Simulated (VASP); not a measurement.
Runs of VASP 6.6.1 on MnS. The structure is that of space group F-43m (No. 216), or close to it. The cells are those of the table. 

| fixed moment (μB) | cell | pressure (GPa) | moment (μB) |
| --- | --- | --- | --- |
| 3.5 | a = 4.068 Å, angles 60.0°, 2 atoms | -14.5 | 3.50 |
| 1.75 | a = 4.068 Å, angles 60.0°, 2 atoms | -21.1 | 1.75 |
| 0.4375 | a = 3.864 Å, angles 60.0°, 2 atoms | (b) | 0.44 |
| 2.1875 | a = 3.864 Å, angles 60.0°, 2 atoms | (a) | 2.19 |
| 0.4375 | a = 3.753 Å, angles 60.0°, 2 atoms | -20.4 | 0.44 |

Alike in all rows: task single point; level PBEsol; potentials or basis VASP PAW PBE potentials, release 64 (Mn_pv, S); spin collinear, ferromagnetic start; k mesh 16 × 16 × 16; cutoff (eV) 520; smearing gaussian 0.15 eV.

Q: Estimate the missing entries.

A: (a) -17.2; (b) -23.0.

Caveats: the cell stands under tension; the PAW data sets were made with another functional, which shifts forces and pressure a little; the total moment is fixed, so each spin has its own Fermi level and the state may be an excited one; a cell with one magnetic atom can't hold antiferromagnetic order, which such compounds often take.

Run times: 5 timed runs behind this (PBEsol single point; inputs of 2 atoms) took 1.7 to 2.7 min of wall time each (median 1.8 min), on one MPI rank of Intel Xeon 6975P-C (Granite Rapids) or Intel Xeon Platinum 8259CL (Skylake/Cascade Lake). Launch command: `mpirun -np 1 vasp_std > vasp.out`. The hosts were shared with other jobs.
